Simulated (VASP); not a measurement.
A run of VASP 6.6.1:

Contents of INCAR:

```
PREC = Accurate
ENCUT = 520
EDIFF = 1E-7
ISMEAR = 0
SIGMA = 0.05
LREAL = F
LASPH = T
NELM = 120
ALGO = Normal
ISIF = 2
LWAVE = F
LCHARG = F
LDIPOL = T
IDIPOL = 3
DIPOL = 0.5 0.5 0.371
GGA = PE
IVDW = 12
IBRION = 2
NSW = 40
EDIFFG = -0.003
GGA_COMPAT = F
NELMIN = 4
NELMDL = -8
```

Contents of KPOINTS:

```
Automatic mesh
0
Gamma
  9 9 1
```

Contents of POSCAR:

```
HfO2
1.0
    3.1091093466      0.0000000000      0.0000000000
   -1.5545546733      2.6925676773      0.0000000000
    0.0000000000      0.0000000000     22.1636671872
Hf O
2 4
Selective dynamics
Direct
    0.0000000000      0.0000000000      0.2556398609  F F T
    0.0000000000      0.0000000000      0.4871824820  F F T
    0.3333333333      0.6666666667      0.3082447294  F F T
    0.3333333333      0.6666666667      0.2030349924  F F F
    0.3333333333      0.6666666667      0.5397873504  F F T
    0.3333333333      0.6666666667      0.4345776135  F F T
```

Potentials or basis: VASP PAW PBE potentials, release 64 (Hf_pv, O).

Run with:

```bash
$ cat potpaw_PBE.64/Hf_pv/POTCAR potpaw_PBE.64/O/POTCAR > POTCAR
$ mpirun -np 1 vasp_std > vasp.out
```

Hardware: 1 thread of Intel Xeon 8259CL (shared host).

**Question.** Estimate the wall time of this run.

**Answer.** Wall time 29 min on 1 thread of Intel Xeon 8259CL, on a shared host, peak memory 0.34 GiB. Counts: scf iterations 369, k points 12, ion steps 32.
